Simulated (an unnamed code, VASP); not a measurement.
# One calculation of GaSb3, two programs

```xyz
4
Lattice="0.0000 3.5996 3.6481 3.5996 0.0000 3.6481 3.5996 3.5996 0.0000" Properties=species:S:1:pos:R:3 pbc="T T T"
Ga    0.0000    0.0000    0.0000
Sb    1.7998    1.7998    1.8241
Sb    5.3994    5.3994    5.4722
Sb    3.5996    3.5996    3.6481
```

Change from the starting cell: mode 4 frozen in at +0.000 Å, equal normal strain along x and y -0.0133.

Alike in both runs: task single point; functional PBE; dispersion D3(BJ); k mesh 10 × 10 × 10; occupations gaussian, width 0.15 eV; no spin polarisation.

|  | VASP | unnamed code |
| --- | --- | --- |
| version | VASP 6.6.1 | unnamed code |
| potentials or method | VASP PAW PBE potentials, release 64 (Ga_d, Sb) | scalar-relativistic, plane waves, PAW |
| plane-wave cutoff (eV) | 520 | 420 |
| valence electrons in the cell | 28 | 58 |

```tsv
	VASP	unnamed code	unnamed code less VASP
gap on the k mesh at the Fermi level (eV)	none	none	-
pressure (GPa)	1.7	1.8	+0.09
traceless stress, the component that is largest in VASP (GPa)	-0.50	-0.50	+0.001
```

A gap of «none» marks a metal or a gap that the smearing closes. VASP's potentials hold 28 valence electrons a cell and the unnamed code's 58, so a difference there can come from the potentials and not from the codes.

Neither program's run includes spin-orbit coupling.

Cost of the runs:

- unnamed code: 19 s of wall time on 2 threads of an Arm Neoverse N1, started by `dft run input.yaml --threads 2 --pin off --max-ram 4096MiB --backend cpu --events-out ev --progress --plain --runs-dir out`.

Each time is that of a single run on a shared host, so it is rough. A time includes anything else that the run computed. The unnamed code was a development build.
